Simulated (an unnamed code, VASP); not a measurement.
## TiAl3: VASP beside the unnamed code

The input INCAR:

```
SYSTEM = TiAl3
PREC = Accurate ; ENCUT = 520
EDIFF = 1E-6 ; ISMEAR = 0
SIGMA = 0.15 ; LREAL = .FALSE.
LASPH = .TRUE. ; NELM = 60
ALGO = Fast ; ISIF = 2
LWAVE = .FALSE. ; LCHARG = .FALSE.
GGA = PS ; NBANDS = 18
```

Contents of KPOINTS:

```
regular mesh
0
G
  20 20 20
  0 0 0
```

The input POSCAR:

```
TiAl3
1.0
   -1.9077740733      1.9077740733      4.2769968076
    1.9077740733     -1.9077740733      4.2769968076
    1.9077740733      1.9077740733     -4.2769968076
Ti Al
1 3
Direct
    0.0000000000      0.0000000000      0.0000000000
    0.5000000000      0.5000000000      0.0000000000
    0.7500000000      0.2500000000      0.5000000000
    0.2500000000      0.7500000000      0.5000000000
```

Input for the unnamed code:

```yaml
crystal:
  lattice:
    - [-1.9077740733, 1.9077740733, 4.2769968076]
    - [1.9077740733, -1.9077740733, 4.2769968076]
    - [1.9077740733, 1.9077740733, -4.2769968076]
  atoms:
    - { symbol: Ti, position: [0.0, 0.0, 0.0] }
    - { symbol: Al, position: [0.5, 0.5, 0.0] }
    - { symbol: Al, position: [0.75, 0.25, 0.5] }
    - { symbol: Al, position: [0.25, 0.75, 0.5] }
basis:
  ecutwfc: 420
kpoints:
  mp_grid: { grid: [20, 20, 20] }
hamiltonian:
  xc: pbesol
scf:
  occupations: { method: gaussian, width: 0.15 }
output:
  forces: true
  stress: true
  eigenvalues: true
  write_density: true
  write_potential: true
  elf: true
  volumetric_format: npy
```

Alike in both runs: task single point; functional PBEsol; k mesh 20 × 20 × 20; occupations gaussian, width 0.15 eV; no spin polarisation.

|  | VASP | unnamed code |
| --- | --- | --- |
| version | VASP 6.6.1 | unnamed code |
| potentials or method | VASP PAW PBE potentials, release 64 (Ti_sv, Al) | scalar-relativistic, plane waves, PAW |
| plane-wave cutoff (eV) | 520 | 420 |
| valence electrons in the cell | 21 | 21 |

The unnamed code gave:

| Property | Result |
| --- | --- |
| gap on the k mesh at the Fermi level (eV) | none |
| pressure (GPa) | 0.0 |
| traceless stress, the component that is largest in VASP (GPa) | -0.07 |

Estimate VASP's values.

gap on the k mesh at the Fermi level (eV): none; pressure (GPa): 0.1; traceless stress, the component that is largest in VASP (GPa): -0.09.

VASP's potentials were made for PBE, not for PBEsol. A gap of «none» marks a metal or a gap that the smearing closes.

Run times:

|  | VASP | unnamed code |
| --- | --- | --- |
| wall time | not given | 18 s |
| run on | 1 core | 1 thread |
| processor | Intel Xeon 6975P-C (Granite Rapids) | Intel Xeon 6975P-C (Granite Rapids) |
| launch command | `mpirun -np 1 vasp_std > vasp.out` | `dft run input.yaml --threads 1 --pin off --max-ram 2560MiB --backend cpu --events-out ev --progress --plain --runs-dir out` |

Each run was timed once on a shared host, so it is rough. A time includes anything else that the run computed. The unnamed code was a development build. These times show the scale of the cost.
